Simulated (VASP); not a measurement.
Input of a VASP 6.6.1 run:

INCAR

```
ALGO = Normal
EDIFF = 1E-6
ENCUT = 520
GGA = RE
ISIF = 2
ISMEAR = -1
LASPH = T
LCHARG = F
LREAL = F
LWAVE = F
NBANDS = 25
NELM = 100
PREC = Accurate
SIGMA = 0.1
```

File KPOINTS:

```
k-points
0
Gamma
  10 10 15
```

POSCAR

```
Cr
1.0
    4.3098730604      0.0000000000      0.0000000000
   -2.1549365302      3.7324595574      0.0000000000
    0.0000000000      0.0000000000      2.3344254470
Cr
3
Direct
    0.0000000000      1.0000000000      0.0000000000
    0.3333333333      0.6666666667      0.5000000000
    0.6666666667      0.3333333333      0.5000000000
```

Potentials or basis: VASP PAW PBE potentials, release 64 (Cr_pv).

Run with:

```sh
$ cat potpaw_PBE.64/Cr_pv/POTCAR > POTCAR
$ mpirun -np 1 vasp_std > vasp.out
```

Question: Predict the pressure.

Answer: -8.4 GPa.

Question: Estimate the band gap on the k mesh.

Answer: Zero (bands 18 and 19 overlap by 0.61 eV).

Stress tensor (GPa, compression positive):
```
-8.35  0.00  0.00
 0.00 -8.35  0.00
 0.00  0.00 -8.43
```

Caveat: the cell stands under tension; the PAW data sets were made with another functional, which shifts forces and pressure a little; the run has no spin polarisation. Spin polarisation is off, so any magnetic state and its effect on volume and gap are missing.

Time and hardware: the revPBE single point behind this (3 atoms in its input) took 31 s (wall time) on one MPI rank of Intel Xeon 6975P-C (Granite Rapids). The host was shared with other jobs, which can slow a run.
